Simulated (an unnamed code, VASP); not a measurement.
Ti: VASP beside the unnamed code

INCAR

```
SYSTEM = Ti
PREC = Accurate
ENCUT = 520
EDIFF = 1E-6
ISMEAR = -1
SIGMA = 0.05
LREAL = .False.
LASPH = .True.
NELM = 150
ALGO = Normal
ISIF = 2
LWAVE = .False.
LCHARG = .False.
ISPIN = 2
MAGMOM = 1 1
LORBIT = 11
LMAXMIX = 4
GGA = CA
NBANDS = 23
```

File KPOINTS:

```
Automatic mesh
0
Gamma
  21 21 12
  0 0 0
```

File POSCAR:

```
Ti
1.0
    2.8630414375      0.0000000000      0.0000000000
   -1.4315207188      2.4794666170      0.0000000000
    0.0000000000      0.0000000000      4.5396745029
Ti
2
Direct
    0.3333333333      0.6666666667      0.2500000000
    0.6666666667      0.3333333333      0.7500000000
```

Input for the unnamed code:

```yaml
crystal:
  lattice:
    - [2.8630414375, 0.0, 0.0]
    - [-1.4315207188, 2.479466617, 0.0]
    - [0.0, 0.0, 4.5396745029]
  atoms:
    - { symbol: Ti, position: [0.3333333333, 0.6666666667, 0.25], spin: 1.0 }
    - { symbol: Ti, position: [0.6666666667, 0.3333333333, 0.75], spin: 1.0 }
hamiltonian:
  xc: lda
  pseudopotentials:
    kind: paw
    paw:
      Ti: "pseudopotentials/Ti.paw"
basis:
  ecutwfc: 420
  fft_grid_basis: typed
kpoints:
  mp_grid: { grid: [21, 21, 12], shift: [0, 0, 0] }
magnetization:
  spin_polarized: true
scf:
  occupations: { method: fermi_dirac, width: 0.05 }
output:
  stress: true
```

Alike in both runs: task single point; functional LDA; k mesh 21 × 21 × 12; occupations fermi-dirac, width 0.05 eV; collinear spin.

|  | VASP | unnamed code |
| --- | --- | --- |
| version | VASP 6.6.1 | unnamed code |
| potentials or method | VASP PAW LDA potentials, release 64 (Ti_sv), cutoff 520 eV | plane waves (420 eV) with PAW, scalar-relativistic |
| valence electrons in the cell | 24 | 24 |

```csv
,VASP,unnamed code,unnamed code less VASP
pressure (GPa),-0.2,-0.1,+0.10
"traceless stress, the component that is largest in VASP (GPa)",-0.09,-0.12,-0.030
net moment per atom (μB),0.00,0.00,0.000
```

LDA's correlation is that of Perdew and Zunger in VASP and of Perdew and Wang (1992) in the unnamed code. The unnamed code's warnings: seeded moment not kept.
